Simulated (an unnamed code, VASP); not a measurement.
Two plane-wave programs on CaCdF4

```xyz
6
Lattice="1.9120 1.1039 6.2664 -1.9120 1.1039 6.2664 0.0000 -2.2078 6.2664" Properties=species:S:1:pos:R:3 pbc="T T T"
Ca    0.0000    0.0000    0.0000
F     0.0000    0.0000    2.3566
F     0.0000    0.0000    7.0595
F     0.0000    0.0000   11.7397
F     0.0000    0.0000   16.4426
Cd    0.0000    0.0000    9.3996
```

Alike in both runs: task single point; functional PBE; k mesh 8 × 8 × 8; occupations fermi-dirac, width 0.02 eV; no spin polarisation.

```csv
,VASP,unnamed code
version,VASP 6.6.1,unnamed code
potentials or method,"VASP PAW PBE potentials, release 64 (Ca_sv, F, Cd)","plane waves, PAW"
plane-wave cutoff (eV),520,420
valence electrons in the cell,50,58
```

```csv
,VASP,unnamed code,unnamed code less VASP
gap on the k mesh at the Fermi level (eV),4.46,4.49,+0.027
pressure (GPa),4.9,4.4,-0.50
rms of the force components (eV/Å),0.043,0.036,-0.0066
```

VASP's potentials hold 50 valence electrons a cell and the unnamed code's 58, so a difference there can come from the potentials and not from the codes.

How long it took:

|  | VASP | unnamed code |
| --- | --- | --- |
| wall time | not given | 4 s |
| run on | 1 core | 4 threads |
| processor | Intel Xeon 6975P-C (Granite Rapids) | Arm Neoverse V2 |
| launch command | `mpirun -np 1 vasp_std > vasp.out` | `dft run input.yaml --threads 4 --pin off --max-ram 6451MiB --backend cpu --events-out ev --progress --plain --runs-dir out` |

Each time is that of a single run on a host shared with other jobs, which can slow it. A run may also have computed things that aren't shown. The unnamed code was a development build.
